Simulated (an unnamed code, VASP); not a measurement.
Pd: VASP beside the unnamed code

The input INCAR:

```
ALGO = Normal
EDIFF = 1E-6
ENCUT = 520
GGA = RP
ISIF = 2
ISMEAR = -1
ISPIN = 2
LASPH = T
LCHARG = F
LMAXMIX = 4
LORBIT = 11
LREAL = F
LWAVE = F
MAGMOM = 0.5
NBANDS = 15
NELM = 150
PREC = Accurate
SIGMA = 0.05
```

KPOINTS

```
k-points
0
Gamma
  16 16 16
```

POSCAR

```
Pd
1.0
   -1.5630806237      1.5630806237      1.5630806237
    1.5630806237     -1.5630806237      1.5630806237
    1.5630806237      1.5630806237     -1.5630806237
Pd
1
Direct
    0.0000000000      0.0000000000      0.0000000000
```

Input for the unnamed code:

```yaml
crystal:
  lattice:
    - [-1.5630806237, 1.5630806237, 1.5630806237]
    - [1.5630806237, -1.5630806237, 1.5630806237]
    - [1.5630806237, 1.5630806237, -1.5630806237]
  atoms:
    - { symbol: Pd, position: [0.0, 0.0, 0.0], spin: 0.5 }
hamiltonian:
  xc: rpbe
  pseudopotentials:
    kind: paw
    paw:
      Pd: "pseudopotentials/Pd.paw"
basis:
  ecutwfc: 420
  fft_grid_basis: typed
kpoints:
  mp_grid: { grid: [16, 16, 16], shift: [0, 0, 0] }
magnetization:
  spin_polarized: true
scf:
  occupations: { method: fermi_dirac, width: 0.05 }
  lower_state_search: "off"
output:
  stress: true
  write_density: true
  write_potential: true
  elf: true
  volumetric_format: npy
```

Alike in both runs: task single point; functional RPBE; k mesh 16 × 16 × 16; occupations fermi-dirac, width 0.05 eV; collinear spin.

|  | VASP | unnamed code |
| --- | --- | --- |
| version | VASP 6.6.1 | unnamed code |
| potentials or method | VASP PAW PBE potentials, release 64 (Pd) | plane waves (420 eV) with PAW, scalar-relativistic |
| plane-wave cutoff (eV) | 520 | 420 |
| valence electrons in the cell | 10 | 18 |

```tsv
	VASP	unnamed code	unnamed code less VASP
pressure (GPa)	6.3	6.6	+0.29
net moment per atom (μB)	0.00	0.00	0.000
```

VASP's potentials were made for PBE, not for RPBE. The functional is the same, so the differences come from potentials, cutoffs and numerics. VASP's potentials hold 10 valence electrons a cell and the unnamed code's 18, so a difference there can come from the potentials and not from the codes. The unnamed code's warnings: seeded moment not kept.
